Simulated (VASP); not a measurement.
Crystal: Sr2SO.

```
CELL_PARAMETERS angstrom
4.04324 0.00000 0.00000
0.00000 4.04324 0.00000
0.00000 0.00000 5.71800
ATOMIC_POSITIONS crystal
Sr 0.50000 0.50000 0.50000
Sr 0.00000 0.00000 0.00000
S 0.00000 0.00000 0.50000
O 0.50000 0.50000 0.00000
```

Base run:

- Program: VASP 6.6.1
- Functional: PBE-based screened hybrid with 25 % exact exchange
- Potentials or basis: VASP PAW PBE potentials, release 64 (Sr_sv, S, O)
- Cutoff: 520 eV
- k mesh: 4 × 4 × 3
- Occupations: fermi-dirac, width 0.05 eV
- Spin: no spin polarisation

Its results: band gap on the k mesh 3.39 eV; pressure -1.0 GPa.

Question: The run is repeated on the same cell with these changes: functional from PBE-based screened hybrid with 25 % exact exchange to r2SCAN0. What comes out?

Answer: Band gap on the k mesh 4.44 eV; pressure -1.4 GPa.

Caveats: the PAW data sets were made with another functional, which shifts forces and pressure a little.

A k mesh can miss the band edges.

Run times: of two timed runs behind this (inputs of 4 atoms), the shorter took 30 min of wall time and the longer 31 min, on one MPI rank of Intel Xeon 8481C. Among them: r2SCAN0 single point, 31 min. Launch command: `mpirun -np 1 vasp_std > vasp.out`. The hosts were shared with other jobs.
